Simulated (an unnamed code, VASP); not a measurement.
**One calculation of NiO, two programs**

Contents of INCAR:

```
ALGO = Normal
EDIFF = 1E-6
ENCUT = 600
GGA = PS
GGA_COMPAT = False
ISIF = 2
ISMEAR = 0
ISPIN = 2
LASPH = True
LCHARG = False
LDAU = True
LDAUJ = 0 0
LDAUL = 2 -1
LDAUPRINT = 1
LDAUTYPE = 2
LDAUU = 1 0
LMAXMIX = 4
LORBIT = 11
LREAL = False
LWAVE = False
MAGMOM = 0.77 0.23
NBANDS = 19
NELM = 200
PREC = Accurate
SIGMA = 0.05
```

Contents of KPOINTS:

```
k-points
0
Gamma
  7 7 7
```

POSCAR

```
NiO
1.0
    2.5046153800      0.0000000000      0.0000000000
    0.0000000000      2.5046153800      0.0000000000
    0.0000000000      0.0000000000      2.5046153800
Ni O
1 1
Direct
    0.0000000000      0.0000000000      0.0000000000
    0.5000000000      0.5000000000      0.5000000000
```

Input for the unnamed code:

```yaml
crystal:
  lattice:
    - [2.50461538, 0.0, 0.0]
    - [0.0, 2.50461538, 0.0]
    - [0.0, 0.0, 2.50461538]
  atoms:
    - { symbol: Ni, position: [0.0, 0.0, 0.0], spin: 1.0 }
    - { symbol: O, position: [0.5, 0.5, 0.5] }
basis:
  ecutwfc: 420
  ecutrho_ratio: 4
kpoints:
  mp_grid: { grid: [7, 7, 7] }
hamiltonian:
  xc: pbesol
  hubbard: { sites: [{ site: 0, l: d, u_eff: 1.0 }] }
scf:
  occupations: { method: gaussian, width: 0.05 }
  lower_state_search: "off"
  max_iter: 150
output:
  forces: true
  stress: true
  eigenvalues: true
  populations: true
  hubbard: { sites: [{ site: 0, l: d }] }
magnetization:
  spin_polarized: true
  initial_magnetization: 1.0
  spin_locking: { lock_magnetization: soft, n_iters: 12 }
```

Alike in both runs: task single point; functional PBEsol; k mesh 7 × 7 × 7; occupations gaussian, width 0.05 eV; collinear spin; Hubbard terms Ni d U = 1.0 eV.

|  | VASP | unnamed code |
| --- | --- | --- |
| version | VASP 6.6.1 | unnamed code |
| potentials or method | VASP PAW PBE potentials, release 64 (Ni, O) | scalar-relativistic, plane waves, PAW |
| plane-wave cutoff (eV) | 600 | 420 |
| valence electrons in the cell | 16 | 24 |

```csv
,VASP,unnamed code,unnamed code less VASP
gap on the k mesh at the Fermi level (eV),none,none,-
pressure (GPa),13.7,13.9,+0.12
net moment per atom (μB),0.72,0.50,-0.218
size of the moment on the site where the two differ most (μB),1.06,0.77,-0.282
```

The net moments are unlike, so the other rows may belong to different states. VASP's potentials were made for PBE, not for PBEsol. Site moments also hang on the region over which each program counts them. The programs project onto different local orbitals, so the same U acts differently, and such runs can settle in different states. A gap of «none» marks a metal or a gap that the smearing closes. VASP's potentials hold 16 valence electrons a cell and the unnamed code's 24, so a difference there can come from the potentials and not from the codes. The unnamed code's warnings: filled band counts differ across k points, stability check not made, stress scf threshold loose.

Cost of the runs:

|  | unnamed code | VASP |
| --- | --- | --- |
| wall time | 1.4 s | not given |
| run on | 2 threads | 1 core |
| processor | Arm Neoverse V2 | Intel Xeon 8259CL |
| launch command | `dft run input.yaml --threads 2 --pin off --max-ram 3072MiB --backend cpu --events-out ev --progress --plain --runs-dir out` | `mpirun -np 1 vasp_std > vasp.out` |

Each run was timed once on a host shared with other jobs, which can slow it. A run may also have computed things that aren't shown. The unnamed code was a development build.
